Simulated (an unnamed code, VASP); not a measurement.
## Ag in VASP and in the unnamed code

```
Ag
1.0
     2.53593   -1.49437    0.00531
     2.53593    1.49437    0.00531
    -1.71358    0.00000    7.13311
Ag
3
Direct
  0.00000 0.00000 0.00000
  0.22335 0.22335 0.66690
  0.77665 0.77665 0.33310
```

Alike in both runs: task relaxation of cell and atoms; functional PBE; k mesh 16 × 16 × 6; occupations gaussian, width 0.1 eV; no spin polarisation.

```csv
,VASP,unnamed code
version,VASP 6.6.1,unnamed code
potentials or method,"VASP PAW PBE potentials, release 64 (Ag)","scalar-relativistic, plane waves, PAW"
plane-wave cutoff (eV),600,420
valence electrons in the cell,33,57
```

The unnamed code gave:

| Quantity | Value |
| --- | --- |
| gap on the k mesh at the Fermi level, each at its own relaxed structure (eV) | none |
| relaxed volume (Å³/atom) | 17.87 |
| relaxed length of the cell vector where the two differ most in proportion (Å) | 2.936 |

Problem. Estimate VASP's values.

Solution. gap on the k mesh at the Fermi level, each at its own relaxed structure (eV): none; relaxed volume (Å³/atom): 17.85; relaxed length of the cell vector where the two differ most in proportion (Å): 2.933.

A gap of «none» marks a metal or a gap that the smearing closes. VASP's potentials hold 33 valence electrons a cell and the unnamed code's 57, so a difference there can come from the potentials and not from the codes.
